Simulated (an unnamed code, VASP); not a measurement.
# Two plane-wave programs on RhS2

INCAR

```
SYSTEM = RhS2
PREC = Accurate
ENCUT = 400
EDIFF = 1E-6
ISMEAR = 0
SIGMA = 0.1
LREAL = .FALSE.
LASPH = .TRUE.
NELM = 200
ALGO = Normal
ISIF = 2
LWAVE = .FALSE.
LCHARG = .FALSE.
ISPIN = 2
MAGMOM = 1 0 0
LORBIT = 11
LMAXMIX = 4
LDIPOL = .TRUE.
IDIPOL = 3
DIPOL = 0.5 0.5 0.500
GGA = PE
NBANDS = 24
GGA_COMPAT = .FALSE.
NELMDL = -8
```

File KPOINTS:

```
regular mesh
0
G
  6 6 1
  0 0 0
```

The input POSCAR:

```
RhS2
1.0
    3.2322890000      0.0000000000      0.0000000000
   -1.6161440000      2.7992440000      0.0000000000
    0.0000000000      0.0000000000     18.0000000000
Rh S
1 2
Direct
    0.0000000000      0.0000000000      0.5000000000
    0.0000000000      0.0000000000      0.6078716500
    0.0000000000      0.0000000000      0.3921283500
```

Input for the unnamed code:

```yaml
crystal:
  lattice:
    - [3.232289, 0.0, 0.0]
    - [-1.616144, 2.799244, 0.0]
    - [0.0, 0.0, 18.0]
  atoms:
    - { symbol: Rh, position: [0.0, 0.0, 0.5], spin: 1.0 }
    - { symbol: S, position: [0.0, 0.0, 0.60787165] }
    - { symbol: S, position: [0.0, 0.0, 0.39212835] }
  periodic: [true, true, false]
basis:
  ecutwfc: 420
kpoints:
  mp_grid: { grid: [6, 6, 1] }
hamiltonian:
  xc: pbe
scf:
  occupations: { method: gaussian, width: 0.1 }
  lower_state_search: "off"
output:
  forces: true
  stress: true
  eigenvalues: true
  populations: true
magnetization:
  spin_polarized: true
```

Alike in both runs: task single point; functional PBE; k mesh 6 × 6 × 1; occupations gaussian, width 0.1 eV; collinear spin.

|  | VASP | unnamed code |
| --- | --- | --- |
| version | VASP 6.6.1 | unnamed code |
| potentials or method | VASP PAW PBE potentials, release 64 (Rh_pv, S) | scalar-relativistic, plane waves, PAW |
| plane-wave cutoff (eV) | 400 | 420 |
| valence electrons in the cell | 27 | 29 |

|  | VASP | unnamed code | unnamed code less VASP |
| --- | --- | --- | --- |
| gap on the k mesh at the Fermi level (eV) | none | none | - |
| rms of the force components (eV/Å) | 3.239 | 3.300 | +0.0613 |
| net moment per atom (μB) | 0.00 | 0.00 | 0.000 |

Atom by atom the forces differ by 0.061 eV/Å (rms over components). A gap of «none» marks a metal or a gap that the smearing closes. The functional is the same, so the differences come from potentials, cutoffs and numerics. VASP's potentials hold 27 valence electrons a cell and the unnamed code's 29, so a difference there can come from the potentials and not from the codes. The unnamed code's warnings: seeded moment not kept, slab cell height set.

The k mesh is coarse, so the values compare programs but aren't converged.

Cost of the runs:

- unnamed code: 7.4 s of wall time on 1 thread of an Intel Xeon 6975P-C (Granite Rapids), started by `dft run input.yaml --threads 1 --pin off --max-ram 2048MiB --backend cpu --events-out ev --progress --plain --runs-dir out`.

Each run was timed once on a host shared with other jobs, which can slow it. A time includes anything else that the run computed. The unnamed code was a development build.
